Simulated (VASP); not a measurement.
# Rb3Li2 (Pm-3m) in VASP: notebook

The runs below take Rb3Li2 through single point, relaxation of cell and atoms, with PBE.

Everything below comes from runs of VASP 6.6.1. Logs are shortened: lines on timing, memory, paths and dates and some standing lists are left out, and cuts for length are marked.

## (1) The cell of the first run

It takes space group Pm-3m (No. 221, cubic). Conventional cell: a = 5.659 Å, b = 5.659 Å, c = 5.659 Å, α = 90.00°, β = 90.00°, γ = 90.00°. Within 3.7 Å of Rb (site symmetry 4/mmm) lie 2 Li at 2.83 Å. Li (site symmetry m-3m) has 12 Rb at 4.00 Å and 8 Li at 4.90 Å within 5.3 Å. Within 3.7 Å of Li (site symmetry m-3m) lie 6 Rb at 2.83 Å.

The cell was generated, and may not be a known phase.

## (2) Single point, PBE

File INCAR:

```
SYSTEM = Rb3Li2
PREC = Accurate
ENCUT = 520
EDIFF = 1E-6
ISMEAR = 0
SIGMA = 0.1
LREAL = .FALSE.
LASPH = .TRUE.
NELM = 60
ALGO = Normal
ISIF = 2
LWAVE = .FALSE.
LCHARG = .FALSE.
GGA = PE
NBANDS = 24
```

File KPOINTS:

```
Automatic mesh
0
G
  4 4 4
  0 0 0
```

File POSCAR:

```
Rb3Li2
1.0
    5.6590536800      0.0000000000      0.0000000000
    0.0000000000      5.6590536800      0.0000000000
    0.0000000000      0.0000000000      5.6590536800
Rb Li
3 2
Direct
    0.5000000000      0.0000000000      0.0000000000
    0.0000000000      0.5000000000      0.0000000000
    0.0000000000      0.0000000000      0.5000000000
    0.5000000000      0.5000000000      0.5000000000
    0.0000000000      0.0000000000      0.0000000000
```

Potentials or basis: VASP PAW PBE potentials, release 64 (Rb_sv, Li_sv).

Command:

```
cat potpaw_PBE.64/Rb_sv/POTCAR potpaw_PBE.64/Li_sv/POTCAR > POTCAR
mpirun -np 1 vasp_std > vasp.out
```

OUTCAR:

```text
SYSTEM = Rb3Li2
   PREC = Accurate
   ENCUT = 520
   EDIFF = 1E-6
   ISMEAR = 0
   LREAL = .FALSE.
   LASPH = .TRUE.
   NELM = 60
   ISIF = 2
   GGA = PE

 ion  position               nearest neighbor table
   1  0.500  0.000  0.000-   5 2.83   5 2.83   4 4.00   2 4.00   3 4.00   4 4.00   2 4.00   4 4.00
                             4 4.00   2 4.00   3 4.00   3 4.00   3 4.00   2 4.00
   2  0.000  0.500  0.000-   5 2.83   5 2.83   4 4.00   1 4.00   3 4.00   4 4.00   1 4.00   3 4.00
                             3 4.00   3 4.00   1 4.00   4 4.00   4 4.00   1 4.00
   3  0.000  0.000  0.500-   5 2.83   5 2.83   4 4.00   1 4.00   1 4.00   2 4.00   2 4.00   2 4.00
                             4 4.00   2 4.00   1 4.00   4 4.00   1 4.00   4 4.00
   4  0.500  0.500  0.500-   1 4.00   2 4.00   3 4.00   1 4.00   2 4.00   1 4.00   3 4.00   1 4.00
                             2 4.00   3 4.00   2 4.00   3 4.00
   5  0.000  0.000  0.000-   1 2.83   2 2.83   3 2.83   3 2.83   2 2.83   1 2.83

  LATTYP: Found a simple cubic cell.
 ALAT       =     5.6590536800

  Lattice vectors:

 A1 = (   5.6590536800,   0.0000000000,   0.0000000000)
 A2 = (   0.0000000000,   5.6590536800,   0.0000000000)
 A3 = (   0.0000000000,   0.0000000000,   5.6590536800)

Analysis of symmetry for initial positions (statically):
=====================================================================
 Subroutine PRICEL returns:
 Original cell was already a primitive cell.

 Routine SETGRP: Setting up the symmetry group for a
 simple cubic supercell.

 Subroutine GETGRP returns: Found 48 space group operations
 (whereof 48 operations were pure point group operations)
 out of a pool of 48 trial point group operations.

The static configuration has the point symmetry O_h .

Analysis of symmetry for dynamics (positions and initial velocities):
=====================================================================
 Subroutine PRICEL returns:
 Original cell was already a primitive cell.

 Routine SETGRP: Setting up the symmetry group for a
 simple cubic supercell.

 Subroutine GETGRP returns: Found 48 space group operations
 (whereof 48 operations were pure point group operations)
 out of a pool of 48 trial point group operations.

The dynamic configuration has the point symmetry O_h .

 Subroutine INISYM returns: Found 48 space group operations
 (whereof 48 operations are pure point group operations),
 and found     1 'primitive' translations

----------------------------------------------------------------------------------------

                                     Primitive cell

  volume of cell :     181.2306

  direct lattice vectors                    reciprocal lattice vectors
     5.659053680  0.000000000  0.000000000     0.176707990  0.000000000  0.000000000
     0.000000000  5.659053680  0.000000000     0.000000000  0.176707990  0.000000000
     0.000000000  0.000000000  5.659053680     0.000000000  0.000000000  0.176707990

  length of vectors
     5.659053680  5.659053680  5.659053680     0.176707990  0.176707990  0.176707990

  position of ions in fractional coordinates (direct lattice)
     0.500000000  0.000000000  0.000000000
     0.000000000  0.500000000  0.000000000
     0.000000000  0.000000000  0.500000000
     0.500000000  0.500000000  0.500000000
     0.000000000  0.000000000  0.000000000

  ion indices of the primitive-cell ions
   primitive index   ion index
                 1           1
                 2           2
                 3           3
                 4           4
                 5           5

----------------------------------------------------------------------------------------

 KPOINTS: Automatic mesh

Automatic generation of k-mesh.
 Grid dimensions read from file:
 generate k-points for:    4    4    4

 Generating k-lattice:

  Cartesian coordinates                     Fractional coordinates (reciprocal lattice)
     0.044176997  0.000000000  0.000000000     0.250000000  0.000000000  0.000000000
     0.000000000  0.044176997  0.000000000     0.000000000  0.250000000  0.000000000
     0.000000000  0.000000000  0.044176997     0.000000000  0.000000000  0.250000000

  Length of vectors
     0.044176997  0.044176997  0.044176997

  Shift w.r.t. Gamma in fractional coordinates (k-lattice)
     0.000000000  0.000000000  0.000000000

 Subroutine IBZKPT returns following result:
 ===========================================

 Found     10 irreducible k-points:

 Following reciprocal coordinates:
            Coordinates               Weight
  0.000000  0.000000  0.000000      1.000000
  0.250000  0.000000  0.000000      6.000000
  0.500000  0.000000  0.000000      3.000000
  0.250000  0.250000  0.000000     12.000000
  0.500000  0.250000  0.000000     12.000000
  0.500000  0.500000  0.000000      3.000000
  0.250000  0.250000  0.250000      8.000000
  0.500000  0.250000  0.250000     12.000000
  0.500000  0.500000  0.250000      6.000000
  0.500000  0.500000  0.500000      1.000000
   k-points           NKPTS =     10   k-points in BZ     NKDIM =     10   number of bands    NBANDS=     24
   number of dos      NEDOS =    301   number of ions     NIONS =      5
   total plane-waves  NPLWV =  74088
   dimension x,y,z NGX =    42 NGY =   42 NGZ =   42
   dimension x,y,z NGXF=    84 NGYF=   84 NGZF=   84
   ions per type =               3   2
   NGX,Y,Z   is equivalent  to a cutoff of  12.34, 12.34, 12.34 a.u.
   NGXF,Y,Z  is equivalent  to a cutoff of  24.68, 24.68, 24.68 a.u.
 SYSTEM =  Rb3Li2
   PREC   = accura    normal or accurate (medium, high low for compatibility)
   ISTART =      0    job   : 0-new  1-cont  2-samecut
   ICHARG =      2    charge: 1-file 2-atom 10-const
   ISPIN  =      1    spin polarized calculation?
   LNONCOLLINEAR =      F non collinear calculations
   LSORBIT =      F    spin-orbit coupling
   LASPH  =      T    aspherical Exc in radial PAW
   ENCUT  =  520.0 eV  38.22 Ry    6.18 a.u.  10.52 10.52 10.52*2*pi/ulx,y,z
   NELM   =     60;   NELMIN=  2; NELMDL= -5     # of ELM steps
   EDIFF  = 0.1E-05   stopping-criterion for ELM
   LREAL  =      F    real-space projection
   EDIFFG = 0.1E-04   stopping-criterion for IOM
   NSW    =      0    number of steps for IOM
   IBRION =     -1    ionic relax: 0-MD 1-quasi-New 2-CG
   NFREE  =      0    steps in history (QN), initial steepest desc. (CG)
   ISIF   =      2    stress and relaxation
   ISYM   =      2    0-nonsym 1-usesym 2-fastsym
   POTIM  = 0.5000    time-step for ionic-motion
   TEBEG  =    0.0;   TEEND  =   0.0 temperature during run
   PSTRESS=    0.0 pullay stress
   NELECT =      33.0000    total number of electrons
   NUPDOWN=      -1.0000    fix difference up-down
   EMIN   =  10.00;   EMAX   =-10.00  energy-range for DOS
   EFERMI =   0.00;   METHOD = LEGACY
   ISMEAR =     0;   SIGMA  =   0.10  broadening in eV -4-tet -1-fermi 0-gaus
   EFERMI_NEDOS =   21; number of points for ismear=-14 and -15
   IALGO  =     38    algorithm
   IMIX   =      4    mixing-type and parameters
     AMIX     =   0.40;   BMIX     =  1.00
     AMIX_MAG =   1.60;   BMIX_MAG =  1.00
  volume/ion in A,a.u.               =      36.25       244.60
  Fermi-wavevector in a.u.,A,eV,Ry     =   0.927902  1.753481 11.714657  0.861003
  Thomas-Fermi vector in A             =   2.054022
   LORBIT       =      0    0 simple, 1 ext, 2 COOP (PROOUT), +10 PAW based schemes
   GGA     = PE    functional components
   LHFCALC =     F    Hartree Fock is set to
   AEXX    =    0.0000 exact exchange contribution
   IVDW    =     0    specifies the selected vdW correction
   LEPSILON=     F    determine dielectric tensor
   LRPA    =     F    only Hartree local field effects (RPA)
 non-spin polarized calculation
 Gauss-broadening in eV      SIGMA  =   0.10
  energy-cutoff  :      520.00
  volume of cell :      181.23
 maximum number of plane-waves:      4945
   NGX = 21   NGY = 21   NGZ = 21

 number of electron      32.9999990 magnetization

 Free energy of the ion-electron system (eV)
  ---------------------------------------------------
  ext. energy  EPLUGINS =         0.00000000
  ---------------------------------------------------
  free energy    TOTEN  =        -2.80165369 eV

  energy without entropy =       -2.78098817  energy(sigma->0) =       -2.79132093

 E-fermi :   1.7284     XC(G=0):  -7.2518

 val. band max:        1.6748005587   @ k =   0.5000   0.2500   0.2500
 cond. band min:       1.7493613380   @ k =   0.5000   0.5000   0.0000
 fundamental gap:      0.0745607793
 Fermi energy:         1.7283660832

 k-point     1 :       0.0000    0.0000    0.0000
  band No.  band energies     occupation
      1     -46.5346      2.00000
      2     -45.5870      2.00000
      3     -26.9632      2.00000
      4     -26.8773      2.00000
      5     -26.8773      2.00000
      6     -11.4840      2.00000
[... 16 lines left out ...]
     23       3.4927      0.00000
     24       3.4927      0.00000

 k-point     2 :       0.2500    0.0000    0.0000
  band No.  band energies     occupation
      1     -46.5346      2.00000
      2     -45.5870      2.00000
      3     -26.9524      2.00000
      4     -26.8887      2.00000
      5     -26.8772      2.00000
      6     -11.4462      2.00000
[... 16 lines left out ...]
     23       3.6297      0.00000
     24       4.0205      0.00000

 k-point     3 :       0.5000    0.0000    0.0000
  band No.  band energies     occupation
      1     -46.5346      2.00000
      2     -45.5870      2.00000
      3     -26.9346      2.00000
      4     -26.9071      2.00000
      5     -26.8771      2.00000
      6     -11.4007      2.00000
[... 16 lines left out ...]
     23       3.8524      0.00000
     24       3.9477      0.00000
[... 136 lines left out ...]
 k-point     9 :       0.5000    0.5000    0.2500
  band No.  band energies     occupation
      1     -46.5345      2.00000
      2     -45.5870      2.00000
      3     -26.9066      2.00000
      4     -26.9066      2.00000
      5     -26.9061      2.00000
      6     -11.7040      2.00000
[... 16 lines left out ...]
     23       5.2107      0.00000
     24       5.2112      0.00000

 k-point    10 :       0.5000    0.5000    0.5000
  band No.  band energies     occupation
      1     -46.5344      2.00000
      2     -45.5869      2.00000
      3     -26.9065      2.00000
      4     -26.9065      2.00000
      5     -26.9065      2.00000
      6     -11.7931      2.00000
[... 16 lines left out ...]
     23       5.3139      0.00000
     24       5.3139      0.00000

------------------------ aborting loop because EDIFF is reached ----------------------------------------

  FORCE on cell =-STRESS in cart. coord.  units (eV):
  Direction    XX          YY          ZZ          XY          YZ          ZX
  --------------------------------------------------------------------------------------
  -------------------------------------------------------------------------------------
  Total        7.1937123      7.1937123      7.1937123      0.0000000      0.0000000     -0.0000000
  in kB       63.5963520     63.5963520     63.5963520      0.0000000      0.0000000     -0.0000000
  external PRESSURE =      63.5963520 kB  Pullay stress =       0.0000000 kB

 VOLUME and BASIS-vectors are now :
 -----------------------------------------------------------------------------
  energy-cutoff  :      520.00
  volume of cell :      181.23
      direct lattice vectors                 reciprocal lattice vectors
     5.659053680  0.000000000  0.000000000     0.176707990  0.000000000  0.000000000
     0.000000000  5.659053680  0.000000000     0.000000000  0.176707990  0.000000000
     0.000000000  0.000000000  5.659053680     0.000000000  0.000000000  0.176707990

 POSITION                                       TOTAL-FORCE (eV/Angst)
 -----------------------------------------------------------------------------------
      2.82953      0.00000      0.00000         0.000000      0.000000      0.000000
      0.00000      2.82953      0.00000         0.000000      0.000000      0.000000
      0.00000      0.00000      2.82953         0.000000      0.000000      0.000000
      2.82953      2.82953      2.82953         0.000000      0.000000      0.000000
      0.00000      0.00000      0.00000         0.000000      0.000000      0.000000
 -----------------------------------------------------------------------------------
    total drift:                                0.000000      0.000000     -0.000000

  FREE ENERGIE OF THE ION-ELECTRON SYSTEM (eV)
  ---------------------------------------------------
  free  energy   TOTEN  =        -2.8016536853 eV

  energy  without entropy=       -2.7809881744  energy(sigma->0) =       -2.79132093
```

Wall time 20 s (1 thread of Intel Xeon 6975P-C (Granite Rapids), shared host); peak memory 0.25 GiB.

Results:

- Free energy: -2.8017 eV
- Band gap on the k mesh: zero (an odd number of electrons rules out a gap without spin polarisation)

Caveat: the cutoff is under 1.25 times the usual one of these potentials, so pressure, stress and relaxed cells hold a basis-set (Pulay) error.

## (3) Single point, PBE

This run uses another cell than the first one, of 70.16 Å³/atom.

File INCAR:

```
SYSTEM = Rb3Li2
PREC = Accurate ; ENCUT = 520
EDIFF = 1E-6 ; ISMEAR = 0
SIGMA = 0.1 ; LREAL = .False.
LASPH = .True. ; NELM = 80
ALGO = Normal ; ISIF = 2
LWAVE = .False. ; LCHARG = .False.
GGA = PE ; NBANDS = 24
```

File KPOINTS:

```
regular mesh
0
Gamma
  4 4 4
  0 0 0
```

Edit POSCAR of step 2 so:

```diff
@@ -2,5 +2,5 @@
 1.0
-    5.6590536800      0.0000000000      0.0000000000
-    0.0000000000      5.6590536800      0.0000000000
-    0.0000000000      0.0000000000      5.6590536800
+    7.0525956487      0.0000000000      0.0000000000
+    0.0000000000      7.0525956487      0.0000000000
+    0.0000000000      0.0000000000      7.0525956487
 Rb Li
```

Potentials or basis: VASP PAW PBE potentials, release 64 (Rb_sv, Li_sv).

Command:

```
cat potpaw_PBE.64/Rb_sv/POTCAR potpaw_PBE.64/Li_sv/POTCAR > POTCAR
mpirun -np 1 vasp_std > vasp.out
```

Wall time 44 s (1 thread of Intel Xeon 6975P-C (Granite Rapids), shared host); peak memory 0.41 GiB.

It converged, with:

- Free energy: -5.1223 eV
- Band gap on the k mesh: zero (an odd number of electrons rules out a gap without spin polarisation)

Levels at points of the mesh, in eV from the Fermi level:
```
           k point  band 14  band 15  band 16  band 17  band 18  band 19
(0.00, 0.00, 0.00)   -12.73    -2.18    -0.26     0.89     0.89     0.89
(0.50, 0.00, 0.00)   -12.73    -1.52    -1.15     0.65     1.09     1.16
(0.50, 0.50, 0.00)   -12.72    -0.88    -0.50    -0.50    -0.49     1.10
(0.50, 0.50, 0.50)   -12.72    -0.27    -0.24    -0.13    -0.13    -0.13
```

Caveat: the cutoff is under 1.25 times the usual one of these potentials, so pressure, stress and relaxed cells hold a basis-set (Pulay) error.

## (4) Relaxation of cell and atoms, PBE

This run uses another cell than the first one, of 70.16 Å³/atom.

File INCAR:

```
PREC     = Accurate       # precision mode
ENCUT    = 600            # plane-wave cutoff, eV
EDIFF    = 1E-6           # SCF threshold, eV
ISMEAR   = 0              # smearing method
SIGMA    = 0.1            # smearing width, eV
LREAL    = F              # projectors in reciprocal space
LASPH    = T              # aspherical terms in the spheres
NELM     = 60             # most SCF steps
ALGO     = Fast           # electronic algorithm
ISIF     = 3              # what is computed and relaxed
LWAVE    = F              # write WAVECAR
LCHARG   = F              # write CHGCAR
GGA      = PE             # functional
IBRION   = 2              # ionic algorithm
NSW      = 100            # ionic steps
EDIFFG   = -0.01          # ionic threshold
```

File KPOINTS:

```
regular mesh
0
Gamma
  6 6 6
```

POSCAR is that of step 3.

Command:

```
cat potpaw_PBE.64/Rb_sv/POTCAR potpaw_PBE.64/Li_sv/POTCAR > POTCAR
mpirun -np 1 vasp_std > vasp.out
```

Wall time 23 min (1 thread of Intel Xeon 6975P-C (Granite Rapids), shared host); peak memory 0.56 GiB.

Results (log left out):

```yaml
Free_energy: -5.1281 eV
Relaxed_volume: 73.07 Å³/atom
Relaxed_cell: a = 7.149 Å, b = 7.149 Å, c = 7.149 Å, α = 90.00°, β = 90.00°, γ = 90.00°
Space_group_after_relaxing_to_0.1_Å: Pm-3m (No. 221)
Energy_gained_by_relaxing: 1.4 meV/atom
Ionic_steps: 6
Pressure_after_relaxing: 0.0 GPa
Band_gap_on_the_k_mesh: zero (an odd number of electrons rules out a gap without spin polarisation)
```

Step by step:
```
step  energy change (eV)  largest force (eV/Å)  pressure (GPa)  volume (Å³)
   1              0.0000                0.0000            0.13       350.79
   2             -0.0025                0.0000            0.12       353.66
   3             -0.0065                0.0000            0.04       362.37
   4             -0.0026                0.0000           -0.09       380.21
   5             -0.0069                0.0000           -0.04       367.96
   6             -0.0069                0.0000            0.01       365.36
```

Final structure:
```yaml
crystal:
  lattice:
    - [7.14891, 0.00000, 0.00000]
    - [0.00000, 7.14891, 0.00000]
    - [0.00000, 0.00000, 7.14891]
  atoms:
    - { symbol: Rb, position: [0.50000, 0.00000, 0.00000] }
    - { symbol: Rb, position: [0.00000, 0.50000, 0.00000] }
    - { symbol: Rb, position: [0.00000, 0.00000, 0.50000] }
    - { symbol: Li, position: [0.50000, 0.50000, 0.50000] }
    - { symbol: Li, position: [0.00000, 0.00000, 0.00000] }
```

Levels at points of the mesh, in eV from the Fermi level:
| k point | band 14 | band 15 | band 16 | band 17 | band 18 | band 19 |
| --- | --- | --- | --- | --- | --- | --- |
| (0.00, 0.00, 0.00) | -12.70 | -2.08 | -0.20 | 0.91 | 0.91 | 0.91 |
| (0.50, 0.00, 0.00) | -12.71 | -1.45 | -1.07 | 0.70 | 1.11 | 1.18 |
| (0.50, 0.50, 0.00) | -12.70 | -0.84 | -0.43 | -0.43 | -0.43 | 1.14 |
| (0.50, 0.50, 0.50) | -12.70 | -0.23 | -0.21 | -0.07 | -0.07 | -0.07 |

Caveat: the cutoff is under 1.25 times the usual one of these potentials, so pressure, stress and relaxed cells hold a basis-set (Pulay) error.

## (5) Summary

```tsv
task	cell	k mesh	cutoff (eV)	gap on the mesh (eV)
single point	a = 5.659 Å, 5 atoms	4 × 4 × 4	520	none
single point	a = 7.053 Å, 5 atoms	4 × 4 × 4	520	none
relaxation of cell and atoms	relaxed from a = 7.053 Å, 5 atoms	6 × 6 × 6	600	none
```

Alike in all rows: level PBE; potentials or basis VASP PAW PBE potentials, release 64 (Rb_sv, Li_sv); no spin polarisation; smearing gaussian 0.1 eV.

Caveats: the cutoff is under 1.25 times the usual one of these potentials, so pressure, stress and relaxed cells hold a basis-set (Pulay) error.

Total energies depend on the potentials used, so only differences within one code and one set of settings carry meaning.

The gap in the log of VASP goes by the Fermi energy; the results here count the filled bands.